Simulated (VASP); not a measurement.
## Sn4P: single point with PBE

The system is Sn4P.

```
CELL_PARAMETERS angstrom
3.23266 1.86637 5.04684
-3.23266 1.86637 5.04684
0.00000 -3.73275 5.04684
ATOMIC_POSITIONS crystal
Sn 0.31313 0.83473 0.31313
Sn 0.31313 0.31313 0.83473
Sn 0.83473 0.31313 0.31313
Sn 0.33535 0.33535 0.33535
P 0.60211 0.60211 0.60211
```

The cell was generated, and may not be a known phase.

```json
{"Program": "VASP 6.6.1", "Task": "single point", "Functional": "PBE", "Potentials or basis": "VASP PAW PBE potentials, release 64 (Sn_d, P)", "Cutoff": "500 eV", "k mesh": "3 × 3 × 3", "Occupations": "gaussian, width 0.2 eV", "Spin": "no spin polarisation"}
```

```
Pressure               : -0.1 GPa
Largest force          : 0.077 eV/Å
Band gap on the k mesh : zero (an odd number of electrons rules out a gap without spin polarisation)
```

Forces in eV/Å, atoms in the order of the input:
```
Sn  -0.032  0.018  0.019
Sn   0.000 -0.037  0.019
Sn   0.032  0.018  0.019
Sn   0.000  0.000  0.021
P    0.000  0.000 -0.077
```

Stress tensor (GPa, compression positive):
```
-0.03  0.00  0.00
 0.00 -0.03  0.00
 0.00  0.00 -0.25
```

Levels at points of the mesh, in eV from the Fermi level:
```csv
k point,band 28,band 29,band 30,band 31,band 32,band 33,band 34,band 35
"(0.00, 0.00, 0.00)",-2.16,-2.16,-1.85,-1.85,1.70,1.70,2.32,3.87
```

It took 62 s on 1 thread of Intel Xeon 8481C, with other jobs on the host, peak memory 0.32 GiB.

Caveat: the k points lie up to 0.40 Å⁻¹ apart, too coarse for converged energies and pressures of a metal; spin-orbit coupling is left out, which moves the levels of the heavy elements.
